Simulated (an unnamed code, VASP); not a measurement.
Pt: VASP beside the unnamed code

Contents of INCAR:

```
SYSTEM = Pt
PREC = Accurate
ENCUT = 520
EDIFF = 1E-6
ISMEAR = 0
SIGMA = 0.15
LREAL = .FALSE.
LASPH = .TRUE.
NELM = 80
ALGO = Fast
ISIF = 2
LWAVE = .FALSE.
LCHARG = .TRUE.
LELF = .TRUE.
LVHAR = .TRUE.
NBANDS = 11
```

Contents of KPOINTS:

```
Automatic mesh
0
G
  22 22 22
  0 0 0
```

File POSCAR:

```
Pt
1.0
   -1.5296329591      1.5296329591      1.5296329591
    1.5296329591     -1.5296329591      1.5296329591
    1.5296329591      1.5296329591     -1.5296329591
Pt
1
Direct
    0.0000000000      0.0000000000      0.0000000000
```

Input for the unnamed code:

```yaml
crystal:
  lattice:
    - [-1.5296329591, 1.5296329591, 1.5296329591]
    - [1.5296329591, -1.5296329591, 1.5296329591]
    - [1.5296329591, 1.5296329591, -1.5296329591]
  atoms:
    - { symbol: Pt, position: [0.0, 0.0, 0.0] }
basis:
  ecutwfc: 420
kpoints:
  mp_grid: { grid: [22, 22, 22] }
hamiltonian:
  xc: lda
  pseudopotentials: { kind: paw, paw: { folder: soft_1 } }
scf:
  occupations: { method: gaussian, width: 0.15 }
output:
  forces: true
  stress: true
  eigenvalues: true
  write_density: true
  write_potential: true
  elf: true
  volumetric_format: npy
```

Alike in both runs: task single point; functional LDA; k mesh 22 × 22 × 22; occupations gaussian, width 0.15 eV; no spin polarisation.

|  | VASP | unnamed code |
| --- | --- | --- |
| version | VASP 6.6.1 | unnamed code |
| potentials or method | VASP PAW LDA potentials, release 64 (Pt), cutoff 520 eV | scalar-relativistic, plane waves, PAW |
| valence electrons in the cell | 10 | 18 |

```csv
,VASP,unnamed code,unnamed code less VASP
gap on the k mesh at the Fermi level (eV),none,none,-
pressure (GPa),14.8,13.7,-1.11
```

LDA's correlation is that of Perdew and Zunger in VASP and of Perdew and Wang (1992) in the unnamed code. A gap of «none» marks a metal or a gap that the smearing closes. VASP's potentials hold 10 valence electrons a cell and the unnamed code's 18, so a difference there can come from the potentials and not from the codes.

Neither program's run includes spin-orbit coupling.

Run times:

- unnamed code: 7.7 s of wall time on 1 thread of an Arm Neoverse N1, started by `dft run input.yaml --threads 1 --pin off --max-ram 2048MiB --backend cpu --events-out ev --progress --plain --runs-dir out`.

Each run was timed once on a host shared with other jobs, which can slow it. A run may also have computed things that aren't shown. The unnamed code was a development build. These times show the scale of the cost.
